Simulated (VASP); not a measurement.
# NiSO in VASP: settings compared

The runs below take NiSO through single point, with LDA, PBEsol, PBE.

Everything below comes from runs of VASP 6.6.1. Logs are shortened: lines on timing, memory, paths and dates and some standing lists are left out, and cuts for length are marked.

## 1. The cell of the first run

The cell holds a slab with vacuum, 3 atoms: a = 2.831 Å, b = 2.831 Å, c = 29.097 Å, α = 90.00°, β = 90.00°, γ = 120.00°.

## 2. Single point, LDA

INCAR reads:

```
SYSTEM = NiSO
PREC = Accurate
ENCUT = 520
EDIFF = 1E-6
ISMEAR = -1
SIGMA = 0.02
LREAL = .False.
LASPH = .True.
NELM = 100
ALGO = Normal
ISIF = 2
LWAVE = .False.
LCHARG = .True.
LDIPOL = .True.
IDIPOL = 3
DIPOL = 0.5 0.5 0.309
LELF = .True.
LVHAR = .True.
LVACPOTAV = .True.
NBANDS = 18
```

KPOINTS reads:

```
Automatic mesh
0
Gamma
  12 12 1
  0 0 0
```

POSCAR reads:

```
NiSO
1.0
    2.8309132681      0.0000000000      0.0000000000
   -1.4154566340      2.4516428060      0.0000000000
    0.0000000000      0.0000000000     29.0965856008
Ni O S
1 1 1
Direct
    0.3333333333      0.6666666667      0.3167192253
    0.6666666667      0.3333333333      0.3493321269
    0.6666666667      0.3333333333      0.2618925780
```

Potentials or basis: VASP PAW LDA potentials, release 64 (Ni, O, S).

Started as:

```console
$ cat potpaw_LDA.64/Ni/POTCAR potpaw_LDA.64/O/POTCAR potpaw_LDA.64/S/POTCAR > POTCAR
$ mpirun -np 1 vasp_std > vasp.out
```

OUTCAR:

```text
SYSTEM = NiSO
   PREC = Accurate
   ENCUT = 520
   EDIFF = 1E-6
   ISMEAR = -1
   LREAL = .False.
   LASPH = .True.
   NELM = 100
   ISIF = 2

 ion  position               nearest neighbor table
   1  0.333  0.667  0.317-   2 1.89   2 1.89   2 1.89   3 2.28   3 2.28   3 2.28
   2  0.667  0.333  0.349-   1 1.89   1 1.89   1 1.89
   3  0.667  0.333  0.262-   1 2.28   1 2.28   1 2.28

  LATTYP: Found a hexagonal cell.
 ALAT       =     2.8309132681
 C/A-ratio  =    10.2781621495

  Lattice vectors:

 A1 = (   2.8309132681,   0.0000000000,   0.0000000000)
 A2 = (  -1.4154566340,   2.4516428060,   0.0000000000)
 A3 = (   0.0000000000,   0.0000000000,  29.0965856008)

Analysis of symmetry for initial positions (statically):
=====================================================================
 Subroutine PRICEL returns:
 Original cell was already a primitive cell.

 Routine SETGRP: Setting up the symmetry group for a
 hexagonal supercell.

 Subroutine GETGRP returns: Found  6 space group operations
 (whereof  6 operations were pure point group operations)
 out of a pool of 24 trial point group operations.

The static configuration has the point symmetry C_3v.

Analysis of symmetry for dynamics (positions and initial velocities):
=====================================================================
 Subroutine PRICEL returns:
 Original cell was already a primitive cell.

 Routine SETGRP: Setting up the symmetry group for a
 hexagonal supercell.

 Subroutine GETGRP returns: Found  6 space group operations
 (whereof  6 operations were pure point group operations)
 out of a pool of 24 trial point group operations.

The dynamic configuration has the point symmetry C_3v.

 Subroutine INISYM returns: Found  6 space group operations
 (whereof  6 operations are pure point group operations),
 and found     1 'primitive' translations

----------------------------------------------------------------------------------------

                                     Primitive cell

  volume of cell :     201.9416

  direct lattice vectors                    reciprocal lattice vectors
     2.830913268  0.000000000  0.000000000     0.353242896  0.203944881  0.000000000
    -1.415456634  2.451642806  0.000000000     0.000000000  0.407889762  0.000000000
     0.000000000  0.000000000 29.096585601     0.000000000  0.000000000  0.034368294

  length of vectors
     2.830913268  2.830913268 29.096585601     0.407889762  0.407889762  0.034368294

  position of ions in fractional coordinates (direct lattice)
     0.333333333  0.666666667  0.316719225
     0.666666667  0.333333333  0.349332127
     0.666666667  0.333333333  0.261892578

  ion indices of the primitive-cell ions
   primitive index   ion index
                 1           1
                 2           2
                 3           3

----------------------------------------------------------------------------------------

 KPOINTS: Automatic mesh

Automatic generation of k-mesh.
 Grid dimensions read from file:
 generate k-points for:   12   12    1

 Generating k-lattice:

  Cartesian coordinates                     Fractional coordinates (reciprocal lattice)
     0.029436908  0.016995407  0.000000000     0.083333333 -0.000000000  0.000000000
     0.000000000  0.033990813  0.000000000     0.000000000  0.083333333  0.000000000
     0.000000000  0.000000000  0.034368294     0.000000000  0.000000000  1.000000000

  Length of vectors
     0.033990813  0.033990813  0.034368294

  Shift w.r.t. Gamma in fractional coordinates (k-lattice)
     0.000000000  0.000000000  0.000000000

 Subroutine IBZKPT returns following result:
 ===========================================

 Found     19 irreducible k-points:

 Following reciprocal coordinates:
            Coordinates               Weight
  0.000000  0.000000  0.000000      1.000000
  0.083333  0.000000  0.000000      6.000000
  0.166667 -0.000000  0.000000      6.000000
  0.250000 -0.000000  0.000000      6.000000
  0.333333  0.000000  0.000000      6.000000
  0.416667  0.000000  0.000000      6.000000
[... 11 lines left out ...]
  0.333333  0.250000  0.000000     12.000000
  0.333333  0.333333  0.000000      2.000000
   k-points           NKPTS =     19   k-points in BZ     NKDIM =     19   number of bands    NBANDS=     18
   number of dos      NEDOS =    301   number of ions     NIONS =      3
   total plane-waves  NPLWV = 124416
   dimension x,y,z NGX =    24 NGY =   24 NGZ =  216
   dimension x,y,z NGXF=    48 NGYF=   48 NGZF=  432
   ions per type =               1   1   1
   NGX,Y,Z   is equivalent  to a cutoff of  14.09, 14.09, 12.34 a.u.
   NGXF,Y,Z  is equivalent  to a cutoff of  28.19, 28.19, 24.68 a.u.
 SYSTEM =  NiSO
   PREC   = accura    normal or accurate (medium, high low for compatibility)
   ISTART =      0    job   : 0-new  1-cont  2-samecut
   ICHARG =      2    charge: 1-file 2-atom 10-const
   ISPIN  =      1    spin polarized calculation?
   LNONCOLLINEAR =      F non collinear calculations
   LSORBIT =      F    spin-orbit coupling
   LASPH  =      T    aspherical Exc in radial PAW
   ENCUT  =  520.0 eV  38.22 Ry    6.18 a.u.   5.26  5.26 54.10*2*pi/ulx,y,z
   NELM   =    100;   NELMIN=  2; NELMDL= -5     # of ELM steps
   EDIFF  = 0.1E-05   stopping-criterion for ELM
   LREAL  =      F    real-space projection
   EDIFFG = 0.1E-04   stopping-criterion for IOM
   NSW    =      0    number of steps for IOM
   IBRION =     -1    ionic relax: 0-MD 1-quasi-New 2-CG
   NFREE  =      0    steps in history (QN), initial steepest desc. (CG)
   ISIF   =      2    stress and relaxation
   ISYM   =      2    0-nonsym 1-usesym 2-fastsym
   POTIM  = 0.5000    time-step for ionic-motion
   TEBEG  =    0.0;   TEEND  =   0.0 temperature during run
   PSTRESS=    0.0 pullay stress
   NELECT =      22.0000    total number of electrons
   NUPDOWN=      -1.0000    fix difference up-down
   EMIN   =  10.00;   EMAX   =-10.00  energy-range for DOS
   EFERMI =   0.00;   METHOD = LEGACY
   ISMEAR =    -1;   SIGMA  =   0.02  broadening in eV -4-tet -1-fermi 0-gaus
   EFERMI_NEDOS =   21; number of points for ismear=-14 and -15
   IALGO  =     38    algorithm
   IMIX   =      4    mixing-type and parameters
     AMIX     =   0.40;   BMIX     =  1.00
     AMIX_MAG =   1.60;   BMIX_MAG =  1.00
  volume/ion in A,a.u.               =      67.31       454.26
  Fermi-wavevector in a.u.,A,eV,Ry     =   0.781881  1.477540  8.317749  0.611337
  Thomas-Fermi vector in A             =   1.885490
   LORBIT       =      0    0 simple, 1 ext, 2 COOP (PROOUT), +10 PAW based schemes
   GGA     = CA    functional components
   LHFCALC =     F    Hartree Fock is set to
   AEXX    =    0.0000 exact exchange contribution
   IVDW    =     0    specifies the selected vdW correction
   LEPSILON=     F    determine dielectric tensor
   LRPA    =     F    only Hartree local field effects (RPA)
 non-spin polarized calculation
  energy-cutoff  :      520.00
  volume of cell :      201.94
 maximum number of plane-waves:      5469
 NGX is ok and might be reduce to    24
   NGX = 11   NGY = 11   NGZ =109

 number of electron      22.0000004 magnetization

 dipolmoment           0.000000      0.000000      0.093616 electrons x Angstroem

 Free energy of the ion-electron system (eV)
  ---------------------------------------------------
  ext. energy  EPLUGINS =         0.00000000
  ---------------------------------------------------
  free energy    TOTEN  =       -16.90391006 eV

  energy without entropy =      -16.89179749  energy(sigma->0) =      -16.89785377

 E-fermi :  -4.0880     XC(G=0):  -2.4995

 val. band max:       -4.0978548451   @ k =   0.2500   0.0833   0.0000
 cond. band min:      -4.0878821091   @ k =   0.2500  -0.0000   0.0000
 fundamental gap:      0.0099727360
 Fermi energy:        -4.0880247272

 k-point     1 :       0.0000    0.0000    0.0000
  band No.  band energies     occupation
      1     -23.1585      2.00000
      2     -19.7967      2.00000
      3     -10.9070      2.00000
      4      -9.0025      2.00000
      5      -9.0025      2.00000
      6      -7.8958      2.00000
[... 10 lines left out ...]
     17       2.3766      0.00000
     18       3.2339      0.00000

 k-point     2 :       0.0833    0.0000    0.0000
  band No.  band energies     occupation
      1     -23.0953      2.00000
      2     -19.6758      2.00000
      3     -10.8107      2.00000
      4      -9.1395      2.00000
      5      -8.9719      2.00000
      6      -7.8139      2.00000
[... 10 lines left out ...]
     17       2.5765      0.00000
     18       3.4018      0.00000

 k-point     3 :       0.1667   -0.0000    0.0000
  band No.  band energies     occupation
      1     -22.9208      2.00000
      2     -19.3167      2.00000
      3     -10.5465      2.00000
      4      -9.4547      2.00000
      5      -8.9019      2.00000
      6      -7.7177      2.00000
[... 10 lines left out ...]
     17       3.1206      0.00000
     18       3.9015      0.00000

 k-point     4 :       0.2500   -0.0000    0.0000
  band No.  band energies     occupation
      1     -22.6779      2.00000
      2     -18.7364      2.00000
      3     -10.2471      2.00000
      4      -9.7965      2.00000
      5      -8.8493      2.00000
      6      -8.1851      2.00000
[... 270 lines left out ...]
      4      -9.9841      2.00000
      5      -9.2285      2.00000
      6      -8.6367      2.00000
[... 10 lines left out ...]
     17       5.9143      0.00000
     18       6.6408      0.00000

 k-point    18 :       0.3333    0.2500    0.0000
  band No.  band energies     occupation
      1     -22.0945      2.00000
      2     -16.5194      2.00000
      3     -10.9603      2.00000
      4     -10.1515      2.00000
      5      -9.3097      2.00000
      6      -8.8777      2.00000
[... 10 lines left out ...]
     17       7.5286      0.00000
     18       7.6607      0.00000

 k-point    19 :       0.3333    0.3333    0.0000
  band No.  band energies     occupation
      1     -22.0628      2.00000
      2     -16.3356      2.00000
      3     -10.4567      2.00000
      4     -10.3912      2.00000
      5      -9.8856      2.00000
      6      -8.9075      2.00000
[... 10 lines left out ...]
     17       7.4951      0.00000
     18       8.3073      0.00000

------------------------ aborting loop because EDIFF is reached ----------------------------------------

  FORCE on cell =-STRESS in cart. coord.  units (eV):
  Direction    XX          YY          ZZ          XY          YZ          ZX
  --------------------------------------------------------------------------------------
  -------------------------------------------------------------------------------------
  Total        0.0805085      0.0805085      0.0361842      0.0000000      0.0000000      0.0000000
  in kB        0.6387433      0.6387433      0.2870808      0.0000000      0.0000000      0.0000000
  external PRESSURE =       0.5215225 kB  Pullay stress =       0.0000000 kB

 VOLUME and BASIS-vectors are now :
 -----------------------------------------------------------------------------
  energy-cutoff  :      520.00
  volume of cell :      201.94
      direct lattice vectors                 reciprocal lattice vectors
     2.830913268  0.000000000  0.000000000     0.353242896  0.203944881  0.000000000
    -1.415456634  2.451642806  0.000000000     0.000000000  0.407889762  0.000000000
     0.000000000  0.000000000 29.096585601     0.000000000  0.000000000  0.034368294

 POSITION                                       TOTAL-FORCE (eV/Angst)
 -----------------------------------------------------------------------------------
     -0.00000      1.63443      9.21545        -0.000000      0.000000     -0.038782
      1.41546      0.81721     10.16437         0.000000      0.000000      0.047869
      1.41546      0.81721      7.62018        -0.000000      0.000000     -0.009087
 -----------------------------------------------------------------------------------
    total drift:                                0.000000      0.000000     -0.000645

  FREE ENERGIE OF THE ION-ELECTRON SYSTEM (eV)
  ---------------------------------------------------
  free  energy   TOTEN  =       -16.9039100576 eV

  energy  without entropy=      -16.8917974883  energy(sigma->0) =      -16.89785377

 vacuum level on the upper side and lower side of the slab         3.494         1.057
```

Run time: 2 min. Hardware: 1 thread of Intel Xeon Platinum 8488C (Sapphire Rapids), shared host; peak memory 0.3 GiB.

Results:

```
Free energy            : -16.9039 eV
Largest force          : 0.048 eV/Å
Band gap on the k mesh : zero (bands 11 and 12 overlap by 0.88 eV)
```

Forces on the atoms (eV/Å):
```
Ni   0.000  0.000 -0.039
O    0.000  0.000  0.048
S    0.000  0.000 -0.009
```

Levels at points of the mesh, in eV from the Fermi level:
```csv
k point,band 8,band 9,band 10,band 11,band 12,band 13,band 14,band 15
"(0.00, 0.00, 0.00)",-2.99,-0.78,0.45,0.45,2.14,2.14,4.25,5.31
"(0.50, 0.00, 0.00)",-2.59,-1.97,-1.32,-1.11,0.41,1.15,4.70,6.78
```

Caveat: the run has no spin polarisation; semilocal functionals often make such compounds metallic where correlation or magnetic order opens a gap, which also shifts bond lengths. Spin polarisation is off, so any magnetic state and its effect on volume and gap are missing.

## 3. Single point, PBEsol

This run uses another cell than the first one.

INCAR reads:

```
PREC     = Accurate       # precision mode
ENCUT    = 520            # plane-wave cutoff, eV
EDIFF    = 1E-6           # SCF threshold, eV
ISMEAR   = -1             # smearing method
SIGMA    = 0.02           # smearing width, eV
LREAL    = F              # projectors in reciprocal space
LASPH    = T              # aspherical terms in the spheres
NELM     = 80             # most SCF steps
ALGO     = Normal         # electronic algorithm
ISIF     = 2              # what is computed and relaxed
LWAVE    = F              # write WAVECAR
LCHARG   = F              # write CHGCAR
LDIPOL   = T            
IDIPOL   = 3            
DIPOL    = 0.5 0.5 0.309
GGA      = PS             # functional
NBANDS   = 18             # bands
```

KPOINTS reads:

```
regular mesh
0
Gamma
  12 12 1
```

POSCAR reads:

```
NiSO
1.0
    2.8619517764      0.0000000000      0.0000000000
   -1.4309758882      2.4785229428      0.0000000000
    0.0000000000      0.0000000000     29.0965856008
Ni O S
1 1 1
Direct
    0.3333333333      0.6666666667      0.3165208687
    0.6666666667      0.3333333333      0.3497068261
    0.6666666667      0.3333333333      0.2617162355
```

Potentials or basis: VASP PAW PBE potentials, release 64 (Ni, O, S).

Started as:

```console
$ cat potpaw_PBE.64/Ni/POTCAR potpaw_PBE.64/O/POTCAR potpaw_PBE.64/S/POTCAR > POTCAR
$ mpirun -np 1 vasp_std > vasp.out
```

Wall time 2.1 min (1 thread of Intel Xeon Platinum 8488C (Sapphire Rapids), shared host); peak memory 0.35 GiB.

It converged, with:

```
Free energy            : -15.7356 eV
Largest force          : 0.031 eV/Å
Band gap on the k mesh : zero (bands 11 and 12 overlap by 0.78 eV)
```

Forces in eV/Å, atoms in the order of the input:
```
Ni   0.000  0.000 -0.019
O    0.000  0.000  0.031
S    0.000  0.000 -0.013
```

Levels at points of the mesh, in eV from the Fermi level:
```csv
k point,band 8,band 9,band 10,band 11,band 12,band 13,band 14,band 15
"(0.00, 0.00, 0.00)",-2.88,-0.79,0.42,0.42,2.04,2.04,4.30,5.18
"(0.50, 0.00, 0.00)",-2.53,-1.91,-1.27,-1.07,0.43,1.12,4.78,6.74
```

Caveat: the PAW data sets were made with another functional, which shifts forces and pressure a little; the run has no spin polarisation; semilocal functionals often make such compounds metallic where correlation or magnetic order opens a gap, which also shifts bond lengths.

## 4. Single point, PBE

This run uses another cell than the first one.

INCAR reads:

```
  ALGO = Normal
  DIPOL = 0.5 0.5 0.309
  EDIFF = 1E-7
  ENCUT = 520
  GGA = PE
  IDIPOL = 3
  ISIF = 2
  ISMEAR = -1
  LASPH = T
  LCHARG = F
  LDIPOL = T
  LREAL = F
  LWAVE = F
  NBANDS = 18
  NELM = 100
  PREC = Accurate
  SIGMA = 0.02
```

KPOINTS reads:

```
k-points
0
Gamma
  12 12 1
```

POSCAR reads:

```
NiSO
1.0
    2.9272951092      0.0000000000      0.0000000000
   -1.4636475546      2.5351119289      0.0000000000
    0.0000000000      0.0000000000     29.0965856008
Ni O S
1 1 1
Direct
    0.3333333333      0.6666666667      0.3163021632
    0.6666666667      0.3333333333      0.3496088354
    0.6666666667      0.3333333333      0.2620329317
```

Started as:

```console
$ cat potpaw_PBE.64/Ni/POTCAR potpaw_PBE.64/O/POTCAR potpaw_PBE.64/S/POTCAR > POTCAR
$ mpirun -np 1 vasp_std > vasp.out
```

It took 2.8 min on 1 thread of Intel Xeon Platinum 8488C (Sapphire Rapids), shared host; peak memory 0.35 GiB.

It converged, with:

```
Free energy            : -14.3881 eV
Largest force          : 0.026 eV/Å
Band gap on the k mesh : zero (bands 11 and 12 overlap by 0.62 eV)
```

Forces in eV/Å, atoms in the order of the input:
```
Ni   0.000  0.000 -0.024
O    0.000  0.000  0.026
S    0.000  0.000 -0.002
```

Levels at points of the mesh, in eV from the Fermi level:
| k point | band 9 | band 10 | band 11 | band 12 | band 13 | band 14 |
| --- | --- | --- | --- | --- | --- | --- |
| (0.00, 0.00, 0.00) | -0.73 | 0.39 | 0.39 | 1.77 | 1.77 | 4.36 |
| (0.50, 0.00, 0.00) | -1.79 | -1.19 | -1.02 | 0.46 | 1.05 | 5.01 |

Caveat: the run has no spin polarisation; semilocal functionals often make such compounds metallic where correlation or magnetic order opens a gap, which also shifts bond lengths.

## 5. Summary

```csv
level,potentials or basis,cell,gap on the mesh (eV),largest force (eV/Å)
LDA,"VASP PAW LDA potentials, release 64 (Ni, O, S)","a = 2.831, b = 2.831, c = 29.097 Å, angles 90.0, 90.0, 120.0°, 3 atoms, atomic positions A",none,0.05
PBEsol,"VASP PAW PBE potentials, release 64 (Ni, O, S)","a = 2.862, b = 2.862, c = 29.097 Å, angles 90.0, 90.0, 120.0°, 3 atoms, atomic positions B",none,0.03
PBE,"VASP PAW PBE potentials, release 64 (Ni, O, S)","a = 2.927, b = 2.927, c = 29.097 Å, angles 90.0, 90.0, 120.0°, 3 atoms, atomic positions C",none,0.03
```

Alike in all rows: task single point; no spin polarisation; k mesh 12 × 12 × 1; cutoff (eV) 520; smearing fermi-dirac 0.02 eV.

Caveats: the run has no spin polarisation; semilocal functionals often make such compounds metallic where correlation or magnetic order opens a gap, which also shifts bond lengths; the PAW data sets were made with another functional, which shifts forces and pressure a little (at least some runs).

Total energies depend on the potentials used, so only differences within one code and one set of settings carry meaning.
